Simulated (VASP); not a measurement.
# CmSi2 (I4_1/amd) in VASP: a series of runs

Runs on CmSi2. Level: PBE. Tasks: single point.

Program: VASP 6.6.1. These are calculated values, not measurements. Logs are shortened: lines on timing, memory, paths and dates and some standing lists are left out, and cuts for length are marked.

### 1 The cell of the first run

The structure is tetragonal, space group I4_1/amd (No. 141). Conventional cell: a = 3.944 Å, b = 3.944 Å, c = 13.853 Å, α = 90.00°, β = 90.00°, γ = 90.00°. Cm (site symmetry -4m2) has 12 Si at 3.02 to 3.04 Å and 8 Cm at 3.94 to 3.99 Å within 4.0 Å. Si (site symmetry 2mm) has 3 Si at 2.29 to 2.30 Å and 6 Cm at 3.02 to 3.04 Å within 3.1 Å.

### 2 Single point, PBE, collinear spin

INCAR

```
ALGO = Normal ; EDIFF = 1E-6
ENCUT = 520 ; GGA = PE
ISIF = 2 ; ISMEAR = 0
ISPIN = 2 ; LASPH = T
LCHARG = T ; LELF = T
LMAXMIX = 6 ; LORBIT = 11
LREAL = F ; LVHAR = T
LWAVE = F ; MAGMOM = 7.02 7.02 0 0 0 0
NBANDS = 39 ; NELM = 150
PREC = Accurate ; SIGMA = 0.05
```

KPOINTS

```
k-points
0
Gamma
  8 8 8
```

POSCAR

```
CmSi2
1.0
   -1.9719930358      1.9719930358      6.9263143034
    1.9719930358     -1.9719930358      6.9263143034
    1.9719930358      1.9719930358     -6.9263143034
Cm Si
2 4
Direct
    0.0000000000      0.0000000000      0.0000000000
    0.7500000000      0.2500000000      0.5000000000
    0.4171539266      0.4171539266      0.0000000000
    0.1671539266      0.6671539266      0.5000000000
    0.3328460734      0.8328460734      0.5000000000
    0.5828460734      0.5828460734      0.0000000000
```

Potentials or basis: VASP PAW PBE potentials, release 64 (Cm, Si).

Launch:

```
> cat potpaw_PBE.64/Cm/POTCAR potpaw_PBE.64/Si/POTCAR > POTCAR
> mpirun -np 1 vasp_std > vasp.out
```

OUTCAR:

```text
EDIFF = 1E-6
   ENCUT = 520
   GGA = PE
   ISIF = 2
   ISMEAR = 0
   ISPIN = 2
   LASPH = T
   LORBIT = 11
   LREAL = F
   NELM = 150
   PREC = Accurate

 ion  position               nearest neighbor table
   1  0.000  0.000  0.000-   6 3.02   6 3.02   6 3.02   3 3.02   3 3.02   3 3.02   6 3.02   3 3.02
                             5 3.04   4 3.04   5 3.04   4 3.04
   2  0.750  0.250  0.500-   5 3.02   5 3.02   5 3.02   4 3.02   4 3.02   4 3.02   5 3.02   4 3.02
                             6 3.04   6 3.04   3 3.04   3 3.04
   3  0.417  0.417  0.000-   5 2.29   5 2.29   6 2.30   1 3.02   1 3.02   1 3.02   1 3.02   2 3.04
                             2 3.04
   4  0.167  0.667  0.500-   6 2.29   6 2.29   5 2.30   2 3.02   2 3.02   2 3.02   2 3.02   1 3.04
                             1 3.04
   5  0.333  0.833  0.500-   3 2.29   3 2.29   4 2.30   2 3.02   2 3.02   2 3.02   2 3.02   1 3.04
                             1 3.04
   6  0.583  0.583  0.000-   4 2.29   4 2.29   3 2.30   1 3.02   1 3.02   1 3.02   1 3.02   2 3.04
                             2 3.04

  LATTYP: Found a body centered tetragonal cell.
 ALAT       =     3.9439860716
 C/A-ratio  =     3.5123421724

  Lattice vectors:

 A1 = (  -1.9719930358,   1.9719930358,   6.9263143034)
 A2 = (   1.9719930358,  -1.9719930358,   6.9263143034)
 A3 = (   1.9719930358,   1.9719930358,  -6.9263143034)

Analysis of symmetry for initial positions (statically):
=====================================================================
 Subroutine PRICEL returns:
 Original cell was already a primitive cell.

 Routine SETGRP: Setting up the symmetry group for a
 body centered tetragonal supercell.

 Subroutine GETGRP returns: Found 16 space group operations
 (whereof  8 operations were pure point group operations)
 out of a pool of 16 trial point group operations.

The static configuration has the point symmetry D_2d.
 The point group associated with its full space group is D_4h.

Analysis of symmetry for dynamics (positions and initial velocities):
=====================================================================
 Subroutine PRICEL returns:
 Original cell was already a primitive cell.

 Routine SETGRP: Setting up the symmetry group for a
 body centered tetragonal supercell.

 Subroutine GETGRP returns: Found 16 space group operations
 (whereof  8 operations were pure point group operations)
 out of a pool of 16 trial point group operations.

The dynamic configuration has the point symmetry D_2d.
 The point group associated with its full space group is D_4h.

Analysis of structural, dynamic, and magnetic symmetry:
=====================================================================
 Subroutine PRICEL returns:
 Original cell was already a primitive cell.

 Routine SETGRP: Setting up the symmetry group for a
 body centered tetragonal supercell.

 Subroutine GETGRP returns: Found 16 space group operations
 (whereof  8 operations were pure point group operations)
 out of a pool of 16 trial point group operations.

The overall configuration has the point symmetry D_2d.
 The point group associated with its full space group is D_4h.

 Subroutine INISYM returns: Found 16 space group operations
 (whereof  8 operations are pure point group operations),
 and found     1 'primitive' translations

----------------------------------------------------------------------------------------

                                     Primitive cell

  volume of cell :     107.7390

  direct lattice vectors                    reciprocal lattice vectors
    -1.971993036  1.971993036  6.926314303     0.000000000  0.253550591  0.072188465
     1.971993036 -1.971993036  6.926314303     0.253550591  0.000000000  0.072188465
     1.971993036  1.971993036 -6.926314303     0.253550591  0.253550591  0.000000000

  length of vectors
     7.466682188  7.466682188  7.466682188     0.263626776  0.263626776  0.358574685

  position of ions in fractional coordinates (direct lattice)
     0.000000000  0.000000000  0.000000000
     0.750000000  0.250000000  0.500000000
     0.417153927  0.417153927  0.000000000
     0.167153927  0.667153927  0.500000000
     0.332846073  0.832846073  0.500000000
     0.582846073  0.582846073  0.000000000

  ion indices of the primitive-cell ions
   primitive index   ion index
                 1           1
                 2           2
                 3           3
                 4           4
                 5           5
                 6           6

----------------------------------------------------------------------------------------

 KPOINTS: k-points

Automatic generation of k-mesh.
 Grid dimensions read from file:
 generate k-points for:    8    8    8

 Generating k-lattice:

  Cartesian coordinates                     Fractional coordinates (reciprocal lattice)
     0.000000000  0.031693824  0.009023558     0.125000000 -0.000000000  0.000000000
     0.031693824  0.000000000  0.009023558    -0.000000000  0.125000000  0.000000000
     0.031693824  0.031693824  0.000000000     0.000000000  0.000000000  0.125000000

  Length of vectors
     0.032953347  0.032953347  0.044821836

  Shift w.r.t. Gamma in fractional coordinates (k-lattice)
     0.000000000  0.000000000  0.000000000

 Subroutine IBZKPT returns following result:
 ===========================================

 Found     59 irreducible k-points:

 Following reciprocal coordinates:
            Coordinates               Weight
  0.000000  0.000000  0.000000      1.000000
  0.125000  0.000000 -0.000000      8.000000
  0.250000  0.000000 -0.000000      8.000000
  0.375000  0.000000 -0.000000      8.000000
  0.500000  0.000000 -0.000000      4.000000
  0.125000  0.125000 -0.000000      8.000000
[... 16 lines left out ...]
  0.250000  0.125000  0.125000     16.000000
  0.375000  0.125000  0.125000      8.000000
 [... further k-points ...]
   k-points           NKPTS =     59   k-points in BZ     NKDIM =     59   number of bands    NBANDS=     39
   number of dos      NEDOS =    301   number of ions     NIONS =      6
   total plane-waves  NPLWV = 175616
   dimension x,y,z NGX =    56 NGY =   56 NGZ =   56
   dimension x,y,z NGXF=   112 NGYF=  112 NGZF=  112
   ions per type =               2   4
   NGX,Y,Z   is equivalent  to a cutoff of  12.47, 12.47, 12.47 a.u.
   NGXF,Y,Z  is equivalent  to a cutoff of  24.94, 24.94, 24.94 a.u.
 SYSTEM =  unknown system
   PREC   = accura    normal or accurate (medium, high low for compatibility)
   ISTART =      0    job   : 0-new  1-cont  2-samecut
   ICHARG =      2    charge: 1-file 2-atom 10-const
   ISPIN  =      2    spin polarized calculation?
   LNONCOLLINEAR =      F non collinear calculations
   LSORBIT =      F    spin-orbit coupling
   LASPH  =      T    aspherical Exc in radial PAW
   ENCUT  =  520.0 eV  38.22 Ry    6.18 a.u.  13.88 13.88 13.88*2*pi/ulx,y,z
   NELM   =    150;   NELMIN=  2; NELMDL= -5     # of ELM steps
   EDIFF  = 0.1E-05   stopping-criterion for ELM
   LREAL  =      F    real-space projection
   EDIFFG = 0.1E-04   stopping-criterion for IOM
   NSW    =      0    number of steps for IOM
   IBRION =     -1    ionic relax: 0-MD 1-quasi-New 2-CG
   NFREE  =      0    steps in history (QN), initial steepest desc. (CG)
   ISIF   =      2    stress and relaxation
   ISYM   =      2    0-nonsym 1-usesym 2-fastsym
   POTIM  = 0.5000    time-step for ionic-motion
   TEBEG  =    0.0;   TEEND  =   0.0 temperature during run
   PSTRESS=    0.0 pullay stress
   NELECT =      52.0000    total number of electrons
   NUPDOWN=      -1.0000    fix difference up-down
   EMIN   =  10.00;   EMAX   =-10.00  energy-range for DOS
   EFERMI =   0.00;   METHOD = LEGACY
   ISMEAR =     0;   SIGMA  =   0.05  broadening in eV -4-tet -1-fermi 0-gaus
   EFERMI_NEDOS =   21; number of points for ismear=-14 and -15
   IALGO  =     38    algorithm
   IMIX   =      4    mixing-type and parameters
     AMIX     =   0.40;   BMIX     =  1.00
     AMIX_MAG =   1.60;   BMIX_MAG =  1.00
  volume/ion in A,a.u.               =      17.96       121.18
  Fermi-wavevector in a.u.,A,eV,Ry     =   1.284158  2.426706 22.436831  1.649061
  Thomas-Fermi vector in A             =   2.416368
   LORBIT       =     11    0 simple, 1 ext, 2 COOP (PROOUT), +10 PAW based schemes
   GGA     = PE    functional components
   LHFCALC =     F    Hartree Fock is set to
   AEXX    =    0.0000 exact exchange contribution
   IVDW    =     0    specifies the selected vdW correction
   LEPSILON=     F    determine dielectric tensor
   LRPA    =     F    only Hartree local field effects (RPA)
 spin polarized calculation
 Gauss-broadening in eV      SIGMA  =   0.05
  energy-cutoff  :      520.00
  volume of cell :      107.74
 maximum number of plane-waves:      2930
   NGX = 27   NGY = 27   NGZ = 27

 number of electron      52.0000001 magnetization       9.7919820

 number of electron      52.0000000 magnetization      12.6028554

 Free energy of the ion-electron system (eV)
  ---------------------------------------------------
  ext. energy  EPLUGINS =         0.00000000
  ---------------------------------------------------
  free energy    TOTEN  =       -60.08195876 eV

  energy without entropy =      -60.07805838  energy(sigma->0) =      -60.08000857

 E-fermi :  10.9624     XC(G=0): -11.5031

 val. band max:       10.9555741218   @ k =   0.5000   0.5000  -0.0000
 cond. band min:      10.9631214643   @ k =  -0.3750   0.1250   0.0000
 fundamental gap:      0.0075473425
 Fermi energy:        10.9624072527

 spin component 1

 k-point     1 :       0.0000    0.0000    0.0000
  band No.  band energies     occupation
      1     -40.6753      1.00000
      2     -40.6674      1.00000
      3     -10.8896      1.00000
      4     -10.5238      1.00000
      5     -10.5238      1.00000
      6     -10.5124      1.00000
[... 30 lines left out ...]
     37      13.5262      0.00000
     38      13.5267      0.00000
[... 941 lines left out ...]
     37      13.7458      0.00000
     38      15.2329      0.00000

 [... further k-points ...]

 spin component 2

 k-point     1 :       0.0000    0.0000    0.0000
  band No.  band energies     occupation
      1     -37.1626      1.00000
      2     -37.1519      1.00000
      3      -8.5266      1.00000
      4      -8.0176      1.00000
      5      -8.0176      1.00000
      6      -8.0073      1.00000
[... 30 lines left out ...]
     37      14.4045      0.00000
     38      14.4045      0.00000
[... 941 lines left out ...]
     37      14.3955      0.00000
     38      16.0530      0.00000

 [... further k-points ...]

 [bands above 38 left out]

------------------------ aborting loop because EDIFF is reached ----------------------------------------

  FORCE on cell =-STRESS in cart. coord.  units (eV):
  Direction    XX          YY          ZZ          XY          YZ          ZX
  --------------------------------------------------------------------------------------
  -------------------------------------------------------------------------------------
  Total        4.0175699      4.0175699      4.2658023      0.0000000     -0.0000000      0.0000000
  in kB       59.7449331     59.7449331     63.4363766      0.0000000     -0.0000000      0.0000000
  external PRESSURE =      60.9754143 kB  Pullay stress =       0.0000000 kB

 VOLUME and BASIS-vectors are now :
 -----------------------------------------------------------------------------
  energy-cutoff  :      520.00
  volume of cell :      107.74
      direct lattice vectors                 reciprocal lattice vectors
    -1.971993036  1.971993036  6.926314303     0.000000000  0.253550591  0.072188465
     1.971993036 -1.971993036  6.926314303     0.253550591  0.000000000  0.072188465
     1.971993036  1.971993036 -6.926314303     0.253550591  0.253550591  0.000000000

 POSITION                                       TOTAL-FORCE (eV/Angst)
 -----------------------------------------------------------------------------------
      0.00000      0.00000      0.00000        -0.000000     -0.000000      0.000000
     -0.00000      1.97199      3.46316        -0.000000     -0.000000      0.000000
      0.00000      0.00000      5.77868         0.000000      0.000000      0.000351
      1.97199      0.00000      2.31552         0.000000      0.000000      0.000351
      1.97199     -0.00000      4.61079        -0.000000     -0.000000     -0.000351
      0.00000      0.00000      8.07395        -0.000000     -0.000000     -0.000351
 -----------------------------------------------------------------------------------
    total drift:                               -0.000000     -0.000000      0.000000

  FREE ENERGIE OF THE ION-ELECTRON SYSTEM (eV)
  ---------------------------------------------------
  free  energy   TOTEN  =       -60.0819587605 eV

  energy  without entropy=      -60.0780583812  energy(sigma->0) =      -60.08000857

 total charge

# of ion       s       p       d       f       tot
--------------------------------------------------
    1        2.144   6.245   0.919   7.044  16.353
    2        2.144   6.245   0.919   7.044  16.353
    3        0.743   0.969   0.000   0.000   1.712
    4        0.743   0.969   0.000   0.000   1.712
    5        0.743   0.969   0.000   0.000   1.712
    6        0.743   0.969   0.000   0.000   1.712
--------------------------------------------------
tot          7.260  16.365   1.838  14.088  39.552

 magnetization (x)

# of ion       s       p       d       f       tot
--------------------------------------------------
    1        0.011  -0.095   0.111   6.359   6.385
    2        0.011  -0.095   0.111   6.359   6.385
    3       -0.030  -0.043   0.000   0.000  -0.073
    4       -0.030  -0.043   0.000   0.000  -0.073
    5       -0.030  -0.043   0.000   0.000  -0.073
    6       -0.030  -0.043   0.000   0.000  -0.073
--------------------------------------------------
tot         -0.097  -0.363   0.221  12.718  12.479
```

Run time: 48 min. Hardware: 1 thread of Intel Xeon Platinum 8259CL at 2.50GHz (Skylake/Cascade Lake), shared host; peak memory 0.82 GiB.

What came out:

```
Free energy                                           : -60.0820 eV
Pressure                                              : 6.1 GPa
Net moment                                            : 12.60 μB per cell
Site moments                                          : Cm +6.38; Si -0.07 μB
Valence electrons inside the program's atomic spheres : Cm 16.35; Si 1.71
```

Caveat: the magnetic or orbital state may not be the lowest; the cell stands under pressure; spin-orbit coupling is left out, which moves the levels of the heavy elements.

### 3 Single point, PBE, collinear spin

INCAR

```
PREC     = Accurate       # precision mode
ENCUT    = 520            # plane-wave cutoff, eV
EDIFF    = 1E-7           # SCF threshold, eV
ISMEAR   = 0              # smearing method
SIGMA    = 0.05           # smearing width, eV
LREAL    = F              # projectors in reciprocal space
LASPH    = T              # aspherical terms in the spheres
NELM     = 150            # most SCF steps
ALGO     = Normal         # electronic algorithm
ISIF     = 2              # what is computed and relaxed
LWAVE    = F              # write WAVECAR
LCHARG   = F              # write CHGCAR
ISPIN    = 2              # spin polarisation
MAGMOM   = 7 7 0 0 0 0    # initial moments
LORBIT   = 11             # projections on sites
LMAXMIX  = 6              # l up to which the mixer works
GGA      = PE             # functional
NBANDS   = 39             # bands
```

KPOINTS

```
Automatic mesh
0
Gamma
  8 8 8
```

POSCAR

```
CmSi2
1.0
   -1.9786566941      1.9786566941      6.8797404105
    1.9786566941     -1.9786566941      6.8797404105
    1.9786566941      1.9786566941     -6.8797404105
Cm Si
2 4
Direct
    0.0000000000      0.0000000000      0.0000000000
    0.7500000000      0.2500000000      0.5000000000
    0.4165000000      0.4165000000      0.0000000000
    0.1665000000      0.6665000000      0.5000000000
    0.3335000000      0.8335000000      0.5000000000
    0.5835000000      0.5835000000      0.0000000000
```

Potentials or basis: VASP PAW PBE potentials, release 64 (Cm, Si).

Launch:

```
> cat potpaw_PBE.64/Cm/POTCAR potpaw_PBE.64/Si/POTCAR > POTCAR
> mpirun -np 1 vasp_std > vasp.out
```

Wall time 70 min (1 thread of Intel Xeon Platinum 8259CL at 2.50GHz (Skylake/Cascade Lake), shared host); peak memory 0.82 GiB.

Results (log left out):

| Quantity | Value |
| --- | --- |
| Free energy | -60.0768 eV |
| Pressure | 6.1 GPa |
| Largest force | 0.131 eV/Å |
| Net moment | 12.59 μB per cell |
| Site moments | Cm +6.38; Si -0.07 μB |
| Valence electrons inside the program's atomic spheres | Cm 16.35; Si 1.71 |

Forces on the atoms (eV/Å):
```
Cm   0.000  0.000  0.000
Cm   0.000  0.000  0.000
Si   0.000  0.000  0.131
Si   0.000  0.000  0.131
Si   0.000  0.000 -0.131
Si   0.000  0.000 -0.131
```

Stress tensor (GPa, compression positive):
```
5.86 0.00 0.00
0.00 5.86 0.00
0.00 0.00 6.72
```

Levels at points of the mesh, in eV from the Fermi level:
Spin up:
```tsv
k point	band 29	band 30	band 31	band 32	band 33	band 34	band 35	band 36
(0.00, 0.00, 0.00)	-2.02	-1.57	-1.57	-1.35	0.01	0.79	1.21	1.58
(0.50, 0.00, 0.00)	-2.28	-1.99	-1.31	-1.10	-0.08	0.12	0.65	2.47
(0.50, 0.50, 0.00)	-2.34	-2.34	-2.18	-2.18	1.21	1.21	2.66	2.66
(0.50, 0.50, 0.50)	-2.31	-2.31	-1.43	-1.43	1.94	1.94	2.17	2.17
```
Spin down:
| k point | band 16 | band 17 | band 18 | band 19 | band 20 | band 21 | band 22 | band 23 | band 24 | band 25 |
| --- | --- | --- | --- | --- | --- | --- | --- | --- | --- | --- |
| (0.00, 0.00, 0.00) | -2.45 | -2.45 | -1.28 | -0.88 | -0.74 | 0.05 | 0.45 | 0.45 | 0.47 | 0.47 |
| (0.50, 0.00, 0.00) | -2.16 | -2.01 | -1.29 | -1.22 | -0.46 | 0.34 | 0.59 | 0.83 | 1.02 | 1.08 |
| (0.50, 0.50, 0.00) | -3.44 | -2.28 | -2.28 | 0.02 | 0.02 | 0.76 | 0.76 | 1.06 | 1.06 | 1.16 |
| (0.50, 0.50, 0.50) | -2.49 | -2.37 | -2.37 | -0.18 | -0.18 | 0.36 | 0.36 | 0.85 | 0.85 | 0.92 |

Caveat: the magnetic or orbital state may not be the lowest; the cell stands under pressure; spin-orbit coupling is left out, which moves the levels of the heavy elements.
